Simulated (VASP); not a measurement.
# Cu (I4/mmm) in VASP: further runs

Runs on Cu. Level: PBEsol. Tasks: single point.

All numbers are computed with VASP 6.6.1; they aren't measurements. Logs are shortened: lines on timing, memory, paths and dates and some standing lists are left out, and cuts for length are marked.

## 1. The cell of the first run

Symmetry: I4/mmm, No. 139, tetragonal system. Conventional cell: a = 2.716 Å, b = 2.716 Å, c = 2.821 Å, α = 90.00°, β = 90.00°, γ = 90.00°. Within 3.1 Å of Cu (site symmetry 4/mmm) lie 14 Cu at 2.38 to 2.82 Å.

## 2. Single point, PBEsol (10.41 Å³/atom)

Contents of INCAR:

```
PREC     = Accurate       # precision mode
ENCUT    = 520            # plane-wave cutoff, eV
EDIFF    = 1E-7           # SCF threshold, eV
ISMEAR   = 0              # smearing method
SIGMA    = 0.15           # smearing width, eV
LREAL    = F              # projectors in reciprocal space
LASPH    = T              # aspherical terms in the spheres
NELM     = 60             # most SCF steps
ALGO     = Normal         # electronic algorithm
ISIF     = 2              # what is computed and relaxed
LWAVE    = F              # write WAVECAR
LCHARG   = T              # write CHGCAR
GGA      = PS             # functional
LELF     = T              # ELF
LVHAR    = T            
NBANDS   = 12             # bands
```

Contents of KPOINTS:

```
Automatic mesh
0
Gamma
  24 24 24
```

Contents of POSCAR:

```
Cu
1.0
    0.0000000000      1.9207024893      1.4103718379
    1.9207024893      0.0000000000      1.4103718379
    1.9207024893      1.9207024893      0.0000000000
Cu
1
Direct
    0.0000000000      0.0000000000      0.0000000000
```

Potentials or basis: VASP PAW PBE potentials, release 64 (Cu).

The run is started by

```console
$ cat potpaw_PBE.64/Cu/POTCAR > POTCAR
$ mpirun -np 1 vasp_std > vasp.out
```

OUTCAR:

```text
PREC = Accurate
   ENCUT = 520
   EDIFF = 1E-7
   ISMEAR = 0
   LREAL = F
   LASPH = T
   NELM = 60
   ISIF = 2
   GGA = PS

 ion  position               nearest neighbor table
   1  0.000  0.000  0.000-

  LATTYP: Found a body centered tetragonal cell.
 ALAT       =     2.7162835097
 C/A-ratio  =     1.0384570189

  Lattice vectors:

 A1 = (   0.0000000000,  -1.9207024893,  -1.4103718379)
 A2 = (   0.0000000000,   1.9207024893,  -1.4103718379)
 A3 = (   1.9207024893,   0.0000000000,   1.4103718379)

Analysis of symmetry for initial positions (statically):
=====================================================================
 Subroutine PRICEL returns:
 Original cell was already a primitive cell.

 Routine SETGRP: Setting up the symmetry group for a
 body centered tetragonal supercell.

 Subroutine GETGRP returns: Found 16 space group operations
 (whereof 16 operations were pure point group operations)
 out of a pool of 16 trial point group operations.

The static configuration has the point symmetry D_4h.

Analysis of symmetry for dynamics (positions and initial velocities):
=====================================================================
 Subroutine PRICEL returns:
 Original cell was already a primitive cell.

 Routine SETGRP: Setting up the symmetry group for a
 body centered tetragonal supercell.

 Subroutine GETGRP returns: Found 16 space group operations
 (whereof 16 operations were pure point group operations)
 out of a pool of 16 trial point group operations.

The dynamic configuration has the point symmetry D_4h.

 Subroutine INISYM returns: Found 16 space group operations
 (whereof 16 operations are pure point group operations),
 and found     1 'primitive' translations

----------------------------------------------------------------------------------------

                                     Primitive cell

  volume of cell :      10.4060

  direct lattice vectors                    reciprocal lattice vectors
     0.000000000  1.920702489  1.410371838    -0.260321420  0.260321420  0.354516438
     1.920702489  0.000000000  1.410371838     0.260321420 -0.260321420  0.354516438
     1.920702489  1.920702489  0.000000000     0.260321420  0.260321420 -0.354516438

  length of vectors
     2.382907210  2.382907210  2.716283510     0.511093327  0.511093327  0.511093327

  position of ions in fractional coordinates (direct lattice)
     0.000000000  0.000000000  0.000000000

  ion indices of the primitive-cell ions
   primitive index   ion index
                 1           1

----------------------------------------------------------------------------------------

 KPOINTS: Automatic mesh

Automatic generation of k-mesh.
 Grid dimensions read from file:
 generate k-points for:   24   24   24

 Generating k-lattice:

  Cartesian coordinates                     Fractional coordinates (reciprocal lattice)
    -0.010846726  0.010846726  0.014771518     0.041666667  0.000000000  0.000000000
     0.010846726 -0.010846726  0.014771518     0.000000000  0.041666667  0.000000000
     0.010846726  0.010846726 -0.014771518    -0.000000000 -0.000000000  0.041666667

  Length of vectors
     0.021295555  0.021295555  0.021295555

  Shift w.r.t. Gamma in fractional coordinates (k-lattice)
     0.000000000  0.000000000  0.000000000

 Subroutine IBZKPT returns following result:
 ===========================================

 Found   1063 irreducible k-points:

 Following reciprocal coordinates:
            Coordinates               Weight
  0.000000  0.000000  0.000000      1.000000
  0.041667 -0.000000  0.000000      8.000000
  0.083333 -0.000000  0.000000      8.000000
  0.125000 -0.000000  0.000000      8.000000
  0.166667 -0.000000  0.000000      8.000000
  0.208333 -0.000000  0.000000      8.000000
[... 16 lines left out ...]
  0.416667  0.041667  0.000000      8.000000
  0.458333  0.041667  0.000000      8.000000
 [... further k-points ...]
   k-points           NKPTS =   1063   k-points in BZ     NKDIM =   1063   number of bands    NBANDS=     12
   number of dos      NEDOS =    301   number of ions     NIONS =      1
   total plane-waves  NPLWV =   6480
   dimension x,y,z NGX =    18 NGY =   18 NGZ =   20
   dimension x,y,z NGXF=    36 NGYF=   36 NGZF=   40
   ions per type =               1
   NGX,Y,Z   is equivalent  to a cutoff of  12.56, 12.56, 12.24 a.u.
   NGXF,Y,Z  is equivalent  to a cutoff of  25.12, 25.12, 24.48 a.u.
 SYSTEM =  unknown system
   PREC   = accura    normal or accurate (medium, high low for compatibility)
   ISTART =      0    job   : 0-new  1-cont  2-samecut
   ICHARG =      2    charge: 1-file 2-atom 10-const
   ISPIN  =      1    spin polarized calculation?
   LNONCOLLINEAR =      F non collinear calculations
   LSORBIT =      F    spin-orbit coupling
   LASPH  =      T    aspherical Exc in radial PAW
   ENCUT  =  520.0 eV  38.22 Ry    6.18 a.u.   4.43  4.43  5.05*2*pi/ulx,y,z
   NELM   =     60;   NELMIN=  2; NELMDL= -5     # of ELM steps
   EDIFF  = 0.1E-06   stopping-criterion for ELM
   LREAL  =      F    real-space projection
   EDIFFG = 0.1E-05   stopping-criterion for IOM
   NSW    =      0    number of steps for IOM
   IBRION =     -1    ionic relax: 0-MD 1-quasi-New 2-CG
   NFREE  =      0    steps in history (QN), initial steepest desc. (CG)
   ISIF   =      2    stress and relaxation
   ISYM   =      2    0-nonsym 1-usesym 2-fastsym
   POTIM  = 0.5000    time-step for ionic-motion
   TEBEG  =    0.0;   TEEND  =   0.0 temperature during run
   PSTRESS=    0.0 pullay stress
   NELECT =      11.0000    total number of electrons
   NUPDOWN=      -1.0000    fix difference up-down
   EMIN   =  10.00;   EMAX   =-10.00  energy-range for DOS
   EFERMI =   0.00;   METHOD = LEGACY
   ISMEAR =     0;   SIGMA  =   0.15  broadening in eV -4-tet -1-fermi 0-gaus
   EFERMI_NEDOS =   21; number of points for ismear=-14 and -15
   IALGO  =     38    algorithm
   IMIX   =      4    mixing-type and parameters
     AMIX     =   0.40;   BMIX     =  1.00
     AMIX_MAG =   1.60;   BMIX_MAG =  1.00
  volume/ion in A,a.u.               =      10.41        70.22
  Fermi-wavevector in a.u.,A,eV,Ry     =   1.667674  3.151447 37.839653  2.781136
  Thomas-Fermi vector in A             =   2.753655
   LORBIT       =      0    0 simple, 1 ext, 2 COOP (PROOUT), +10 PAW based schemes
   GGA     = PS    functional components
   LHFCALC =     F    Hartree Fock is set to
   AEXX    =    0.0000 exact exchange contribution
   IVDW    =     0    specifies the selected vdW correction
   LEPSILON=     F    determine dielectric tensor
   LRPA    =     F    only Hartree local field effects (RPA)
 non-spin polarized calculation
 Gauss-broadening in eV      SIGMA  =   0.15
  energy-cutoff  :      520.00
  volume of cell :       10.41
 maximum number of plane-waves:       293
 NGX is ok and might be reduce to    18

 number of electron      11.0000002 magnetization

 Free energy of the ion-electron system (eV)
  ---------------------------------------------------
  ext. energy  EPLUGINS =         0.00000000
  ---------------------------------------------------
  free energy    TOTEN  =        -4.21793134 eV

  energy without entropy =       -4.21417666  energy(sigma->0) =       -4.21605400

 E-fermi :   9.0940     XC(G=0): -13.6661

 val. band max:        9.0848218697   @ k =   0.5000   0.0417   0.1667
 cond. band min:       9.0946742432   @ k =  -0.2917   0.0833   0.2083
 fundamental gap:      0.0098523735
 Fermi energy:         9.0939543353

 k-point     1 :       0.0000    0.0000    0.0000
  band No.  band energies     occupation
      1      -1.3213      2.00000
      2       5.4830      2.00000
      3       5.4830      2.00000
      4       5.6526      2.00000
      5       6.6672      2.00000
      6       6.8449      2.00000
      7      34.7770      0.00000
      8      35.5908      0.00000
      9      35.5908      0.00000
     10      39.6744      0.00000
     11      39.8705      0.00000
     12      40.4058      0.00000

 k-point     2 :       0.0417   -0.0000    0.0000
  band No.  band energies     occupation
      1      -1.2486      2.00000
      2       5.4829      2.00000
      3       5.4895      2.00000
      4       5.6619      2.00000
      5       6.6566      2.00000
      6       6.8400      2.00000
      7      34.2581      0.00000
      8      35.2068      0.00000
      9      35.4400      0.00000
     10      38.7569      0.00000
     11      39.3122      0.00000
     12      39.5938      0.00000

 k-point     3 :       0.0833   -0.0000    0.0000
  band No.  band energies     occupation
      1      -1.0322      2.00000
      2       5.4806      2.00000
      3       5.4806      2.00000
      4       5.7181      2.00000
      5       6.6255      2.00000
      6       6.8293      2.00000
      7      32.5607      0.00000
      8      34.6506      0.00000
      9      35.0580      0.00000
     10      37.9402      0.00000
     11      38.0602      0.00000
     12      38.5132      0.00000
[... 286 lines left out ...]
 k-point    23 :       0.4167    0.0417    0.0000
  band No.  band energies     occupation
      1       3.1479      2.00000
      2       4.8316      2.00000
      3       6.3720      2.00000
      4       6.6069      2.00000
      5       7.4424      2.00000
      6       7.4777      2.00000
      7      15.8335      0.00000
      8      28.1282      0.00000
      9      28.4117      0.00000
     10      33.2322      0.00000
     11      36.2182      0.00000
     12      42.9594      0.00000

 k-point    24 :       0.4583    0.0417    0.0000
  band No.  band energies     occupation
      1       3.2535      2.00000
      2       4.7915      2.00000
      3       6.5632      2.00000
      4       6.6086      2.00000
      5       7.5967      2.00000
      6       8.0268      2.00000
      7      14.5567      0.00000
      8      27.8932      0.00000
      9      28.1356      0.00000
     10      33.0713      0.00000
     11      36.1866      0.00000
     12      43.0665      0.00000

 [... further k-points ...]

------------------------ aborting loop because EDIFF is reached ----------------------------------------

  FORCE on cell =-STRESS in cart. coord.  units (eV):
  Direction    XX          YY          ZZ          XY          YZ          ZX
  --------------------------------------------------------------------------------------
  -------------------------------------------------------------------------------------
  Total        1.2072148      1.2072148      1.2421882      0.0000000      0.0000000     -0.0000000
  in kB      185.8708601    185.8708601    191.2556008      0.0000000      0.0000000     -0.0000000
  external PRESSURE =     187.6657737 kB  Pullay stress =       0.0000000 kB

 VOLUME and BASIS-vectors are now :
 -----------------------------------------------------------------------------
  energy-cutoff  :      520.00
  volume of cell :       10.41
      direct lattice vectors                 reciprocal lattice vectors
     0.000000000  1.920702489  1.410371838    -0.260321420  0.260321420  0.354516438
     1.920702489  0.000000000  1.410371838     0.260321420 -0.260321420  0.354516438
     1.920702489  1.920702489  0.000000000     0.260321420  0.260321420 -0.354516438

 POSITION                                       TOTAL-FORCE (eV/Angst)
 -----------------------------------------------------------------------------------
      0.00000      0.00000      0.00000         0.000000      0.000000      0.000000
 -----------------------------------------------------------------------------------
    total drift:                                0.000000      0.000000     -0.000000

  FREE ENERGIE OF THE ION-ELECTRON SYSTEM (eV)
  ---------------------------------------------------
  free  energy   TOTEN  =        -4.2179313437 eV

  energy  without entropy=       -4.2141766607  energy(sigma->0) =       -4.21605400
```

It took 3.3 min on 1 thread of Intel Xeon 8259CL, shared host; peak memory 0.24 GiB.

Results:

```yaml
Free_energy: -4.2179 eV
Pressure: 18.8 GPa
Band_gap_on_the_k_mesh: zero (an odd number of electrons rules out a gap without spin polarisation)
```

Stress tensor (GPa, compression positive):
```
18.59  0.00  0.00
 0.00 18.59  0.00
 0.00  0.00 19.13
```

Caveat: the cell stands under pressure; the PAW data sets were made with another functional, which shifts forces and pressure a little.

## 3. Single point, PBEsol (10.41 Å³/atom)

Contents of INCAR:

```
SYSTEM = Cu
  PREC = Accurate
  ENCUT = 520
  EDIFF = 1E-6
  ISMEAR = 0
  SIGMA = 0.15
  LREAL = .False.
  LASPH = .True.
  NELM = 100
  ALGO = Normal
  ISIF = 2
  LWAVE = .False.
  LCHARG = .False.
  GGA = PS
  NBANDS = 12
```

Contents of KPOINTS:

```
Automatic mesh
0
Gamma
  24 24 24
  0 0 0
```

Contents of POSCAR:

```
Cu
1.0
    0.0000000000      1.9878235619      1.3167343274
    1.9878235619      0.0000000000      1.3167343274
    1.9878235619      1.9878235619      0.0000000000
Cu
1
Direct
    0.0000000000      0.0000000000      0.0000000000
```

Potentials or basis: VASP PAW PBE potentials, release 64 (Cu).

The run is started by

```console
$ cat potpaw_PBE.64/Cu/POTCAR > POTCAR
$ mpirun -np 1 vasp_std > vasp.out
```

Run time: 2.3 min. Hardware: 1 thread of Intel Xeon 8259CL, shared host; peak memory 0.24 GiB.

It converged, with:

```
Free energy            : -4.2170 eV
Pressure               : 18.9 GPa
Band gap on the k mesh : zero (an odd number of electrons rules out a gap without spin polarisation)
```

Stress tensor (GPa, compression positive):
```
18.59  0.00  0.00
 0.00 18.59  0.00
 0.00  0.00 19.41
```

Levels at points of the mesh, in eV from the Fermi level:
| k point | band 3 | band 4 | band 5 | band 6 | band 7 | band 8 | band 9 | band 10 |
| --- | --- | --- | --- | --- | --- | --- | --- | --- |
| (0.00, 0.00, 0.00) | -3.44 | -3.44 | -2.52 | -2.18 | 25.55 | 25.55 | 27.40 | 30.26 |
| (0.50, 0.00, 0.00) | -2.37 | -2.04 | -1.44 | -0.78 | 5.32 | 17.96 | 18.47 | 22.41 |
| (0.50, 0.50, 0.00) | -1.67 | -1.67 | -1.59 | 7.85 | 7.85 | 10.58 | 13.88 | 14.83 |
| (0.50, 0.00, 0.50) | -2.61 | -2.28 | -1.47 | -1.33 | 4.55 | 19.72 | 20.61 | 24.10 |

Caveat: the cell stands under pressure; the PAW data sets were made with another functional, which shifts forces and pressure a little.

## 4. Single point, PBEsol (11.31 Å³/atom)

This run uses another cell than the first one, of 11.31 Å³/atom.

Contents of INCAR:

```
SYSTEM = Cu
PREC = Accurate ; ENCUT = 520
EDIFF = 1E-6 ; ISMEAR = 0
SIGMA = 0.15 ; LREAL = .FALSE.
LASPH = .TRUE. ; NELM = 60
ALGO = Normal ; ISIF = 2
LWAVE = .FALSE. ; LCHARG = .FALSE.
GGA = PS ; NBANDS = 12
```

Contents of KPOINTS:

```
regular mesh
0
G
  24 24 24
  0 0 0
```

Contents of POSCAR:

```
Cu
1.0
    0.0000000000      1.9748281943      1.4501163431
    1.9748281943      0.0000000000      1.4501163431
    1.9748281943      1.9748281943      0.0000000000
Cu
1
Direct
    0.0000000000      0.0000000000      0.0000000000
```

The run is started by

```console
$ cat potpaw_PBE.64/Cu/POTCAR > POTCAR
$ mpirun -np 1 vasp_std > vasp.out
```

Run time: 3.6 min. Hardware: 1 thread of Intel Xeon 8259CL, shared host; peak memory 0.25 GiB.

Results (log left out):

| Property | Result |
| --- | --- |
| Free energy | -4.2716 eV |
| Pressure | 1.4 GPa |
| Band gap on the k mesh | zero (an odd number of electrons rules out a gap without spin polarisation) |

Stress tensor (GPa, compression positive):
```
1.21 0.00 0.00
0.00 1.21 0.00
0.00 0.00 1.83
```

Levels at points of the mesh, in eV from the Fermi level:
```
           k point  band 4  band 5  band 6  band 7  band 8  band 9
(0.00, 0.00, 0.00)   -3.14   -2.24   -2.09   24.93   25.68   25.68
(0.50, 0.00, 0.00)   -2.03   -1.39   -0.83    4.44   18.17   18.43
(0.50, 0.50, 0.00)   -1.55   -1.55    7.40    8.84    8.84   13.39
(0.50, 0.00, 0.50)   -1.99   -1.36   -0.54    4.85   17.19   17.31
```

Caveat: the PAW data sets were made with another functional, which shifts forces and pressure a little.

## 5. The runs side by side

| cell | gap on the mesh (eV) | pressure (GPa) |
| --- | --- | --- |
| a = 2.383, b = 2.383, c = 2.716 Å, angles 55.3, 55.3, 69.5°, 1 atom | none | 18.8 |
| a = 2.384, b = 2.384, c = 2.811 Å, angles 53.9, 53.9, 72.2°, 1 atom | none | 18.9 |
| a = 2.450, b = 2.450, c = 2.793 Å, angles 55.3, 55.3, 69.5°, 1 atom | none | 1.4 |

Alike in all rows: task single point; level PBEsol; potentials or basis VASP PAW PBE potentials, release 64 (Cu); no spin polarisation; k mesh 24 × 24 × 24; cutoff (eV) 520; smearing gaussian 0.15 eV.

Caveats: the PAW data sets were made with another functional, which shifts forces and pressure a little; the cell stands under pressure (at least some runs).

Total energies depend on the potentials used, so only differences within one code and one set of settings carry meaning.

The gap in the log of VASP goes by the Fermi energy; the results here count the filled bands.